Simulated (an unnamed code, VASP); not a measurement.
**I: VASP beside the unnamed code**

```
I
1.0
     0.00000    2.36560    3.90984
     2.19225    0.00000    3.90984
     2.19225    2.36560    0.00000
I
1
Cartesian
  0.0000 0.0000 0.0000
```

Alike in both runs: task single point; functional PBE; k mesh 6 × 6 × 6; occupations fermi-dirac, width 0.04 eV; no spin polarisation.

```csv
,VASP,unnamed code
version,VASP 6.6.1,unnamed code
potentials or method,"VASP PAW PBE potentials, release 64 (I), cutoff 520 eV","all-electron LAPW, scalar-relativistic"
```

The unnamed code gave:

```
gap on the k mesh at the Fermi level (eV)                     : none
pressure (GPa)                                                : 0.6
traceless stress, the component that is largest in VASP (GPa) : 0.22
```

Which values does VASP return?

gap on the k mesh at the Fermi level (eV): none; pressure (GPa): 0.6; traceless stress, the component that is largest in VASP (GPa): 0.26.

A gap of «none» marks a metal or a gap that the smearing closes. The unnamed code ran all-electron here, and VASP with PAW potentials.

Neither program's run includes spin-orbit coupling. Noted on the unnamed code's run: the k mesh is thin for a metal, which can move the energy by tens of meV per atom.

Time and hardware:

|  | VASP | unnamed code |
| --- | --- | --- |
| wall time | not given | 3.3 s |
| run on | 1 core | 1 thread |
| processor | Intel Xeon Platinum 8488C (Sapphire Rapids) | Arm Neoverse V1 |
| launch command | `mpirun -np 1 vasp_std > vasp.out` | `dft run input.yaml --threads 1 --pin off --max-ram 3072MiB --backend cpu --events-out ev --progress --plain --runs-dir out` |

Each run was timed once on a host shared with other jobs, which can slow it. A run may also have computed things that aren't shown. The unnamed code was a development build.
